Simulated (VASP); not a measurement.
# YbC (Fm-3m) in VASP: single point with PBE

Aim: the single point of YbC with PBE.

All numbers are computed with VASP 6.6.1; they aren't measurements. Logs are shortened: lines on timing, memory, paths and dates and some standing lists are left out, and cuts for length are marked.

## 1. The cell of the first run

It takes space group Fm-3m (No. 225, cubic). The conventional cell has a = 4.833 Å, b = 4.833 Å, c = 4.833 Å, α = 90.00°, β = 90.00°, γ = 90.00°. Within 3.2 Å of Yb (site symmetry m-3m) lie 6 C at 2.42 Å. C (site symmetry m-3m) has 6 Yb at 2.42 Å within 3.2 Å.

## 2. Single point, PBE

File INCAR:

```
  ALGO = Normal
  EDIFF = 1E-6
  ENCUT = 600
  GGA = PE
  GGA_COMPAT = F
  ISIF = 2
  ISMEAR = -1
  LASPH = T
  LCHARG = T
  LELF = T
  LMAXMIX = 6
  LREAL = F
  LVHAR = T
  LWAVE = F
  NBANDS = 21
  NELM = 200
  PREC = Accurate
  SIGMA = 0.1
```

File KPOINTS:

```
k-points
0
Gamma
  8 8 8
```

File POSCAR:

```
YbC
1.0
    0.0000000000      2.4162740000      2.4162740000
    2.4162740000      0.0000000000      2.4162740000
    2.4162740000      2.4162740000      0.0000000000
Yb C
1 1
Direct
    0.0000000000      0.0000000000      0.0000000000
    0.5000000000      0.5000000000      0.5000000000
```

Potentials or basis: VASP PAW PBE potentials, release 64 (Yb, C).

Started as:

```console
$ cat potpaw_PBE.64/Yb/POTCAR potpaw_PBE.64/C/POTCAR > POTCAR
$ mpirun -np 1 vasp_std > vasp.out
```

OUTCAR:

```text
EDIFF = 1E-6
   ENCUT = 600
   GGA = PE
   ISIF = 2
   ISMEAR = -1
   LASPH = T
   LREAL = F
   NELM = 200
   PREC = Accurate

 ion  position               nearest neighbor table
   1  0.000  0.000  0.000-   2 2.42   2 2.42   2 2.42   2 2.42   2 2.42   2 2.42
   2  0.500  0.500  0.500-   1 2.42   1 2.42   1 2.42   1 2.42   1 2.42   1 2.42

  LATTYP: Found a face centered cubic cell.
 ALAT       =     4.8325480000

  Lattice vectors:

 A1 = (   0.0000000000,   2.4162740000,   2.4162740000)
 A2 = (   2.4162740000,   0.0000000000,   2.4162740000)
 A3 = (   2.4162740000,   2.4162740000,   0.0000000000)

Analysis of symmetry for initial positions (statically):
=====================================================================
 Subroutine PRICEL returns:
 Original cell was already a primitive cell.

 Routine SETGRP: Setting up the symmetry group for a
 face centered cubic supercell.

 Subroutine GETGRP returns: Found 48 space group operations
 (whereof 48 operations were pure point group operations)
 out of a pool of 48 trial point group operations.

The static configuration has the point symmetry O_h .

Analysis of symmetry for dynamics (positions and initial velocities):
=====================================================================
 Subroutine PRICEL returns:
 Original cell was already a primitive cell.

 Routine SETGRP: Setting up the symmetry group for a
 face centered cubic supercell.

 Subroutine GETGRP returns: Found 48 space group operations
 (whereof 48 operations were pure point group operations)
 out of a pool of 48 trial point group operations.

The dynamic configuration has the point symmetry O_h .

 Subroutine INISYM returns: Found 48 space group operations
 (whereof 48 operations are pure point group operations),
 and found     1 'primitive' translations

----------------------------------------------------------------------------------------

                                     Primitive cell

  volume of cell :      28.2143

  direct lattice vectors                    reciprocal lattice vectors
     0.000000000  2.416274000  2.416274000    -0.206930174  0.206930174  0.206930174
     2.416274000  0.000000000  2.416274000     0.206930174 -0.206930174  0.206930174
     2.416274000  2.416274000  0.000000000     0.206930174  0.206930174 -0.206930174

  length of vectors
     3.417127461  3.417127461  3.417127461     0.358413576  0.358413576  0.358413576
[... 76 lines left out ...]
   LNONCOLLINEAR =      F non collinear calculations
   LSORBIT =      F    spin-orbit coupling
   LASPH  =      T    aspherical Exc in radial PAW
   ENCUT  =  600.0 eV  44.10 Ry    6.64 a.u.   6.82  6.82  6.82*2*pi/ulx,y,z
   NELM   =    200;   NELMIN=  2; NELMDL= -5     # of ELM steps
   EDIFF  = 0.1E-05   stopping-criterion for ELM
   LREAL  =      F    real-space projection
   EDIFFG = 0.1E-04   stopping-criterion for IOM
   NSW    =      0    number of steps for IOM
   IBRION =     -1    ionic relax: 0-MD 1-quasi-New 2-CG
   NFREE  =      0    steps in history (QN), initial steepest desc. (CG)
   ISIF   =      2    stress and relaxation
   ISYM   =      2    0-nonsym 1-usesym 2-fastsym
   POTIM  = 0.5000    time-step for ionic-motion
   TEBEG  =    0.0;   TEEND  =   0.0 temperature during run
   PSTRESS=    0.0 pullay stress
   NELECT =      28.0000    total number of electrons
   NUPDOWN=      -1.0000    fix difference up-down
   EMIN   =  10.00;   EMAX   =-10.00  energy-range for DOS
   EFERMI =   0.00;   METHOD = LEGACY
   ISMEAR =    -1;   SIGMA  =   0.10  broadening in eV -4-tet -1-fermi 0-gaus
   EFERMI_NEDOS =   21; number of points for ismear=-14 and -15
   IALGO  =     38    algorithm
   IMIX   =      4    mixing-type and parameters
     AMIX     =   0.40;   BMIX     =  1.00
     AMIX_MAG =   1.60;   BMIX_MAG =  1.00
  volume/ion in A,a.u.               =      14.11        95.20
  Fermi-wavevector in a.u.,A,eV,Ry     =   1.632944  3.085817 36.280024  2.666507
  Thomas-Fermi vector in A             =   2.724831
   LORBIT       =      0    0 simple, 1 ext, 2 COOP (PROOUT), +10 PAW based schemes
   GGA     = PE    functional components
   LHFCALC =     F    Hartree Fock is set to
   AEXX    =    0.0000 exact exchange contribution
   IVDW    =     0    specifies the selected vdW correction
   LEPSILON=     F    determine dielectric tensor
   LRPA    =     F    only Hartree local field effects (RPA)
 non-spin polarized calculation
  energy-cutoff  :      600.00
  volume of cell :       28.21
 maximum number of plane-waves:       960
   NGX = 13   NGY = 13   NGZ = 13

 number of electron      27.9999994 magnetization

 Free energy of the ion-electron system (eV)
  ---------------------------------------------------
  ext. energy  EPLUGINS =         0.00000000
  ---------------------------------------------------
  free energy    TOTEN  =       -12.01102807 eV

  energy without entropy =      -11.90080779  energy(sigma->0) =      -11.95591793

 E-fermi :   2.8231     XC(G=0): -12.1764

 val. band max:        2.7635639296   @ k =  -0.3750   0.5000   0.1250
 cond. band min:       2.8607563617   @ k =  -0.3750   0.3750   0.1250
 fundamental gap:      0.0971924321
 Fermi energy:         2.8230912186

 k-point     1 :       0.0000    0.0000    0.0000
  band No.  band energies     occupation
      1     -47.8554      2.00000
      2     -19.6464      2.00000
      3     -19.6464      2.00000
      4     -19.6464      2.00000
      5      -7.6450      2.00000
      6       1.6908      1.99998
[... 565 lines left out ...]
     20      14.4123      0.00000
     21      15.7029      0.00000

 [... further k-points ...]

------------------------ aborting loop because EDIFF is reached ----------------------------------------

  FORCE on cell =-STRESS in cart. coord.  units (eV):
  Direction    XX          YY          ZZ          XY          YZ          ZX
  --------------------------------------------------------------------------------------
  -------------------------------------------------------------------------------------
  Total        1.8909487      1.8909487      1.8909487      0.0000000      0.0000000     -0.0000000
  in kB      107.3796047    107.3796047    107.3796047      0.0000000      0.0000000     -0.0000000
  external PRESSURE =     107.3796047 kB  Pullay stress =       0.0000000 kB

 VOLUME and BASIS-vectors are now :
 -----------------------------------------------------------------------------
  energy-cutoff  :      600.00
  volume of cell :       28.21
      direct lattice vectors                 reciprocal lattice vectors
     0.000000000  2.416274000  2.416274000    -0.206930174  0.206930174  0.206930174
     2.416274000  0.000000000  2.416274000     0.206930174 -0.206930174  0.206930174
     2.416274000  2.416274000  0.000000000     0.206930174  0.206930174 -0.206930174

 POSITION                                       TOTAL-FORCE (eV/Angst)
 -----------------------------------------------------------------------------------
      0.00000      0.00000      0.00000         0.000000      0.000000      0.000000
      2.41627      2.41627      2.41627        -0.000000     -0.000000     -0.000000
 -----------------------------------------------------------------------------------
    total drift:                               -0.000000     -0.000000      0.000000

  FREE ENERGIE OF THE ION-ELECTRON SYSTEM (eV)
  ---------------------------------------------------
  free  energy   TOTEN  =       -12.0110280684 eV

  energy  without entropy=      -11.9008077939  energy(sigma->0) =      -11.95591793
```

OSZICAR:

```text
N       E                     dE             d eps       ncg     rms          rms(c)
DAV:   1     0.154649540180E+03    0.15465E+03   -0.11263E+04  1668   0.103E+04
DAV:   2     0.674943107339E+01   -0.14790E+03   -0.13889E+03  1599   0.769E+02
DAV:   3    -0.139961373917E+02   -0.20746E+02   -0.19824E+02  1632   0.148E+02
DAV:   4    -0.173212891348E+02   -0.33252E+01   -0.32704E+01  2264   0.458E+01
[... 31 lines left out ...]
DAV:  36    -0.120110635599E+02    0.16643E-04   -0.39159E-06  1454   0.533E-02    0.240E-01
DAV:  37    -0.120110333391E+02    0.30221E-04   -0.23884E-05  1786   0.829E-02    0.201E-01
DAV:  38    -0.120110301835E+02    0.31556E-05   -0.67113E-06  1640   0.876E-02    0.136E-01
DAV:  39    -0.120110281343E+02    0.20492E-05   -0.19911E-06  1575   0.244E-02    0.144E-01
DAV:  40    -0.120110280684E+02    0.65870E-07   -0.25330E-07   893   0.680E-03
   1 F= -.12011028E+02 E0= -.11955918E+02  d E =-.110220E+00
```

Wall time 3.2 min (1 thread of Intel Xeon 8481C, shared host); peak memory 0.18 GiB.

What came out:

```
Free energy            : -12.0110 eV
Pressure               : 10.7 GPa
Band gap on the k mesh : zero (bands 14 and 15 overlap by 2.76 eV)
```

Caveat: the cell stands under pressure; spin-orbit coupling is left out, which moves the levels of the heavy elements. Spin polarisation is off, so any magnetic state and its effect on volume and gap are missing.

The gap in the log of VASP goes by the Fermi energy; the results here count the filled bands.